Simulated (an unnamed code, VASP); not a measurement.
Na4H in VASP and in the unnamed code

INCAR

```
SYSTEM = Na4H
PREC = Accurate
ENCUT = 520
EDIFF = 1E-6
ISMEAR = 0
SIGMA = 0.1
LREAL = .False.
LASPH = .True.
NELM = 60
ALGO = Normal
ISIF = 2
LWAVE = .False.
LCHARG = .True.
LDIPOL = .True.
IDIPOL = 3
DIPOL = 0.5 0.5 0.292
GGA = PE
LELF = .True.
LVHAR = .True.
LVACPOTAV = .True.
NBANDS = 40
```

The input KPOINTS:

```
Automatic mesh
0
Gamma
  4 4 1
  0 0 0
```

The input POSCAR:

```
Na4H
1.0
    7.2665057608      0.0000000000      0.0000000000
   -2.4221685869      6.8509273320      0.0000000000
    0.0000000000      0.0000000000     20.9665385532
Na H
8 2
Direct
    0.2500000000      0.2500000000      0.1907801800
    0.2500000000      0.7500000000      0.1907801800
    0.7500000000      0.2500000000      0.1907801800
    0.7500000000      0.7500000000      0.1907801800
    0.0000000000      0.0000000000      0.3322693699
    0.0000000000      0.5000000000      0.3322693699
    0.5000000000      0.0000000000      0.3322693699
    0.5000000000      0.5000000000      0.3322693699
   -0.1537878090      0.7500000000      0.4147817977
    0.1537878090      0.7500000000      0.4147817977
```

Input for the unnamed code:

```yaml
crystal:
  lattice:
    - [7.2665057608, 0.0, 0.0]
    - [-2.4221685869, 6.850927332, 0.0]
    - [0.0, 0.0, 20.9665385532]
  atoms:
    - { symbol: Na, position: [0.25, 0.25, 0.19078018] }
    - { symbol: Na, position: [0.25, 0.75, 0.19078018] }
    - { symbol: Na, position: [0.75, 0.25, 0.19078018] }
    - { symbol: Na, position: [0.75, 0.75, 0.19078018] }
    - { symbol: Na, position: [0.0, 0.0, 0.3322693699] }
    - { symbol: Na, position: [0.0, 0.5, 0.3322693699] }
    - { symbol: Na, position: [0.5, 0.0, 0.3322693699] }
    - { symbol: Na, position: [0.5, 0.5, 0.3322693699] }
    - { symbol: H, position: [-0.153787809, 0.75, 0.4147817977] }
    - { symbol: H, position: [0.153787809, 0.75, 0.4147817977] }
basis:
  ecutwfc: 420
kpoints:
  mp_grid: { grid: [4, 4, 1] }
hamiltonian:
  xc: pbe
scf:
  occupations: { method: gaussian, width: 0.1 }
output:
  forces: true
  eigenvalues: true
efield:
  axis: 3
  dipole_correction: true
  ramp_width: 0.04
```

Alike in both runs: task single point; functional PBE; k mesh 4 × 4 × 1; occupations gaussian, width 0.1 eV; no spin polarisation.

|  | VASP | unnamed code |
| --- | --- | --- |
| version | VASP 6.6.1 | unnamed code |
| potentials or method | VASP PAW PBE potentials, release 64 (Na_pv, H) | scalar-relativistic, plane waves, PAW |
| plane-wave cutoff (eV) | 520 | 420 |
| valence electrons in the cell | 58 | 74 |

```csv
,VASP,unnamed code,unnamed code less VASP
gap on the k mesh at the Fermi level (eV),none,none,-
rms of the force components (eV/Å),0.310,0.311,+0.0006
"work function, face that differs most (eV)",2.90,2.90,-0.001
```

Atom by atom the forces differ by 0.001 eV/Å (rms over components). A gap of «none» marks a metal or a gap that the smearing closes. VASP's potentials hold 58 valence electrons a cell and the unnamed code's 74, so a difference there can come from the potentials and not from the codes.

Cost of the runs:

|  | VASP | unnamed code |
| --- | --- | --- |
| wall time | not given | 7.4 s |
| run on | 1 core | 4 threads |
| processor | Intel Xeon Platinum 8488C (Sapphire Rapids) | Arm Neoverse V2 |
| launch command | `mpirun -np 1 vasp_std > vasp.out` | `dft run input.yaml --threads 4 --pin off --max-ram 12288MiB --backend cpu --events-out ev --progress --plain --runs-dir out` |

Each time is that of a single run on a shared host, so it is rough. A run may also have computed things that aren't shown. The unnamed code was a development build. These times show the scale of the cost.
